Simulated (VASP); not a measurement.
Input of a VASP 6.6.1 run:

INCAR

```
SYSTEM = BeH2
  ALGO = Normal
  EDIFF = 1E-6
  ENCUT = 600
  GGA = PE
  GGA_COMPAT = .False.
  ISIF = 2
  ISMEAR = 0
  LASPH = .True.
  LCHARG = .False.
  LREAL = .False.
  LWAVE = .False.
  NBANDS = 9
  NELM = 120
  PREC = Accurate
  SIGMA = 0.05
```

Contents of KPOINTS:

```
k-points
0
Gamma
  8 8 8
  0 0 0
```

Contents of POSCAR:

```
BeH2
1.0
    0.0000000000      2.1408147982      2.1408147982
    2.1408147982      0.0000000000      2.1408147982
    2.1408147982      2.1408147982      0.0000000000
Be H
1 2
Direct
    0.0000000000      0.0000000000      0.0000000000
    0.2500000000      0.2500000000      0.2500000000
    0.7500000000      0.7500000000      0.7500000000
```

Potentials or basis: VASP PAW PBE potentials, release 64 (Be, H).

Command:

```bash
$ cat potpaw_PBE.64/Be/POTCAR potpaw_PBE.64/H/POTCAR > POTCAR
$ mpirun -np 1 vasp_std > vasp.out
```

Question: What does it give for the pressure?

Answer: -15.0 GPa.

Question: What does it give for the band gap on the k mesh?

Answer: Zero (band 2 reaches 6.32 eV, above the bottom of band 3 at 2.60 eV).

Run time: the PBE single point behind this (3 atoms in its input) needed 6.4 s of wall time on one MPI rank of Intel Xeon Platinum 8488C (Sapphire Rapids). The host was shared, so the time is rough.
